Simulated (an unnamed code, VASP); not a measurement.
# Cs: VASP beside the unnamed code

Contents of INCAR:

```
  PREC = Accurate
  ENCUT = 520
  EDIFF = 1E-8
  ISMEAR = -1
  SIGMA = 0.08
  LREAL = False
  LASPH = True
  NELM = 60
  ALGO = Normal
  ISIF = 2
  LWAVE = False
  LCHARG = False
  GGA = PE
  LEFG = True
  NBANDS = 10
```

Contents of KPOINTS:

```
Automatic mesh
0
Gamma
  8 8 8
```

The input POSCAR:

```
Cs
1.0
    0.1579334296      4.0273024548      4.0273024548
    4.0273024548      0.1579334296      4.0273024548
    4.0273024548      4.0273024548      0.1579334296
Cs
1
Direct
    0.0000000000      0.0000000000      0.0000000000
```

Input for the unnamed code:

```yaml
crystal:
  lattice:
    - [0.1579334296, 4.0273024548, 4.0273024548]
    - [4.0273024548, 0.1579334296, 4.0273024548]
    - [4.0273024548, 4.0273024548, 0.1579334296]
  atoms:
    - { symbol: Cs, position: [0.0, 0.0, 0.0] }
kpoints:
  mp_grid: { grid: [8, 8, 8] }
scf:
  occupations: { method: fermi_dirac, width: 0.08 }
  lower_state_search: "off"
hamiltonian:
  xc: pbe
  pseudopotentials: { kind: all_electron, datasets: crystal }
output:
  forces: true
  stress: true
  eigenvalues: true
  efg: { contact_densities: true }
```

Alike in both runs: task electric field gradients; functional PBE; k mesh 8 × 8 × 8; occupations fermi-dirac, width 0.08 eV; no spin polarisation.

```csv
,VASP,unnamed code
version,VASP 6.6.1,unnamed code
potentials or method,"VASP PAW PBE potentials, release 64 (Cs_sv), cutoff 520 eV","all-electron PAW with datasets made for the crystal, scalar-relativistic"
```

|  | VASP | unnamed code | unnamed code less VASP |
| --- | --- | --- | --- |
| gap on the k mesh at the Fermi level (eV) | none | none | - |
| pressure (GPa) | -0.1 | -0.1 | +0.01 |

A gap of «none» marks a metal or a gap that the smearing closes. The unnamed code ran all-electron here, and VASP with PAW potentials.

Spin-orbit coupling is off throughout.

How long it took:

- unnamed code: 4.8 s of wall time on 1 thread (processor not recorded), started by `dft run input.yaml --threads 1 --pin off --max-ram 2048MiB --backend cpu --events-out ev --progress --plain --runs-dir out`.

Each time is that of a single run on a shared host, so it is rough. A time includes anything else that the run computed. The unnamed code was a development build. These times show the scale of the cost.
